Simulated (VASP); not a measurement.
A run of VASP 6.6.1 is set up as follows.

The input INCAR:

```
SYSTEM = KSbF3
PREC = Accurate ; ENCUT = 520
EDIFF = 1E-8 ; ISMEAR = -1
SIGMA = 0.15 ; LREAL = .FALSE.
LASPH = .TRUE. ; NELM = 100
ALGO = Normal ; ISIF = 2
LWAVE = .FALSE. ; LCHARG = .FALSE.
GGA = PE ; LEFG = .TRUE.
NBANDS = 26
```

File KPOINTS:

```
Automatic mesh
0
G
  8 8 8
  0 0 0
```

POSCAR

```
KSbF3
1.0
    4.7369067257      0.0000000000      0.0000000000
    0.0000000000      4.7369067257      0.0000000000
    0.0000000000      0.0000000000      4.7369067257
K Sb F
1 1 3
Direct
    0.0000000000      0.0000000000      0.0000000000
    0.5000000000      0.5000000000      0.5000000000
    0.5000000000      0.5000000000      0.0000000000
    0.0000000000      0.5000000000      0.5000000000
    0.5000000000      0.0000000000      0.5000000000
```

Potentials or basis: VASP PAW PBE potentials, release 64 (K_sv, Sb, F).

Launch:

```console
$ cat potpaw_PBE.64/K_sv/POTCAR potpaw_PBE.64/Sb/POTCAR potpaw_PBE.64/F/POTCAR > POTCAR
$ mpirun -np 1 vasp_std > vasp.out
```

Q: Estimate the pressure.

A: -0.5 GPa.

Q: Predict the band gap on the k mesh.

A: Zero (an odd number of electrons rules out a gap without spin polarisation).

Electric field gradients, principal values (V/Å²):
| atom | least | middle | greatest (by size) |
| --- | --- | --- | --- |
| 1 K | 0.000 | 0.000 | 0.000 |
| 2 Sb | 0.000 | 0.000 | 0.000 |
| 3 F | -50.018 | -50.018 | 100.036 |
| 4 F | -50.018 | -50.018 | 100.036 |
| 5 F | -50.018 | -50.018 | 100.036 |

Caveat: without QUAD_EFG the Cq values of the log hold for a quadrupole moment of 1 mb, not for the nuclei; spin-orbit coupling is left out, which moves the levels of the heavy elements; an odd number of electrons without spin polarisation forces a metal; a magnetic or distorted state may lie lower.

Time and hardware: the VASP run behind this (5 atoms in its input) needed 1.8 min on one MPI rank of AMD EPYC 7R43 (Zen 3). The host was shared, so the time is rough.
